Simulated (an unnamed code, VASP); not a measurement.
# Sn: VASP beside the unnamed code

```
CELL_PARAMETERS angstrom
0.00000 3.27017 3.27017
3.27017 0.00000 3.27017
3.27017 3.27017 0.00000
ATOMIC_POSITIONS crystal
Sn 0.00000 0.00000 0.00000
Sn 0.25000 0.25000 0.25000
```

Alike in both runs: functional PBEsol; k mesh 12 × 12 × 12; occupations gaussian, width 0.1 eV; no spin polarisation.

The unnamed code relaxed the structure, and its values are those at the end. VASP's run is a single point on that final structure, the one shown.

|  | VASP | unnamed code |
| --- | --- | --- |
| version | VASP 6.6.1 | unnamed code |
| potentials or method | VASP PAW PBE potentials, release 64 (Sn_d) | scalar-relativistic, plane waves, PAW |
| plane-wave cutoff (eV) | 520 | 420 |
| valence electrons in the cell | 28 | 28 |

The unnamed code gave:

- gap on the k mesh at the Fermi level (eV): none
- pressure (GPa): 0.0

Problem. Estimate VASP's values.

Solution. gap on the k mesh at the Fermi level (eV): none; pressure (GPa): -0.1.

VASP's potentials were made for PBE, not for PBEsol. A gap of «none» marks a metal or a gap that the smearing closes. With one functional, cell and mesh, what is left measures potentials, basis and numerics.

Time and hardware:

|  | VASP | unnamed code |
| --- | --- | --- |
| wall time | not given | 23 s |
| run on | 1 core | 2 threads |
| processor | Intel Xeon Platinum 8259CL (Skylake/Cascade Lake) | Intel Xeon at 2.5 GHz (Skylake/Cascade Lake) |
| launch command | `mpirun -np 1 vasp_std > vasp.out` | `dft run input.yaml --threads 2 --pin off --max-ram 5120MiB --backend cpu --events-out ev --progress --plain --runs-dir out` |

Each time is that of a single run on a shared host, so it is rough. The unnamed code's time covers its whole relaxation, of 5 steps. The unnamed code was a development build.
